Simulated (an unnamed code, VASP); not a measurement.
# Two plane-wave programs on KGe3Pb

```
K Ge Pb
1.0
     6.80503    0.00000    0.00000
    -3.40252    5.89333    0.00000
     0.00000    0.00000    7.52030
K Ge Pb
2 6 2
Direct
  0.33333 0.66667 0.75000
  0.66667 0.33333 0.25000
  0.21076 0.42153 0.25000
  0.78924 0.21076 0.75000
  0.78924 0.57847 0.75000
  0.21076 0.78924 0.25000
  0.57847 0.78924 0.25000
  0.42153 0.21076 0.75000
  0.00000 0.00000 0.50000
  0.00000 0.00000 0.00000
```

Alike in both runs: functional PBE; k mesh 6 × 6 × 6; occupations gaussian, width 0.1 eV; no spin polarisation.

The unnamed code relaxed the structure, and its values are those at the end. VASP's run is a single point on that final structure, the one shown.

```csv
,VASP,unnamed code
version,VASP 6.6.1,unnamed code
potentials or method,"VASP PAW PBE potentials, release 64 (K_sv, Ge_d, Pb_d)","scalar-relativistic, plane waves, PAW"
plane-wave cutoff (eV),520,420
valence electrons in the cell,130,130
```

|  | VASP | unnamed code | unnamed code less VASP |
| --- | --- | --- | --- |
| gap on the k mesh at the Fermi level (eV) | none | none | - |
| pressure (GPa) | 0.0 | 0.0 | +0.02 |

A gap of «none» marks a metal or a gap that the smearing closes.

Spin-orbit coupling is off throughout.

Run times:

- unnamed code: 197 s of wall time on 1 thread of an Arm Neoverse V1, started by `dft run input.yaml --threads 1 --pin off --max-ram 2560MiB --backend cpu --events-out ev --progress --plain --runs-dir out`.

Each run was timed once on a host shared with other jobs, which can slow it. The unnamed code's time covers its whole relaxation, of 5 steps. The unnamed code was a development build.
